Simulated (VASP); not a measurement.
Here is a VASP 6.6.1 calculation.

Contents of INCAR:

```
SYSTEM = H2O
ALGO = Normal
EDIFF = 1E-6
ENCUT = 520
GGA = PE
GGA_COMPAT = .FALSE.
ISIF = 2
ISMEAR = 0
IVDW = 13
LASPH = .TRUE.
LCHARG = .FALSE.
LREAL = .FALSE.
LWAVE = .FALSE.
NBANDS = 11
NELM = 120
NELMDL = -8
PREC = Accurate
SIGMA = 0.005
```

KPOINTS

```
k-points
0
G
  1 1 1
  0 0 0
```

POSCAR

```
H2O
1.0
   12.0145847441      0.0000000000      0.0000000000
    0.0000000000     12.5145847441      0.0000000000
    0.0000000000      0.0000000000     13.0145847441
O H
1 2
Direct
    0.5067773200      0.5001991600      0.5299272700
    0.5021062600      0.5685485300      0.4951376300
    0.5034889600      0.4483116600      0.4747005300
```

Potentials or basis: VASP PAW PBE potentials, release 64 (O, H).

Launch:

```bash
$ cat potpaw_PBE.64/O/POTCAR potpaw_PBE.64/H/POTCAR > POTCAR
$ mpirun -np 1 vasp_gam > vasp.out
```

**Question.** What does it give for the largest force?

**Answer.** 0.140 eV/Å.

**Question.** Predict the dispersion energy per atom.

**Answer.** -0.002 eV.

**Question.** Estimate the gap between the frontier levels.

**Answer.** 6.22 eV.

Forces in eV/Å, atoms in the order of the input:
```
O    0.008 -0.017  0.093
H   -0.005  0.138 -0.023
H   -0.003 -0.120 -0.069
```

The PBE+D4 single point behind this (3 atoms in its input) took 2.9 min (wall time) on one MPI rank of Intel Xeon 8481C. The host was shared with other jobs.
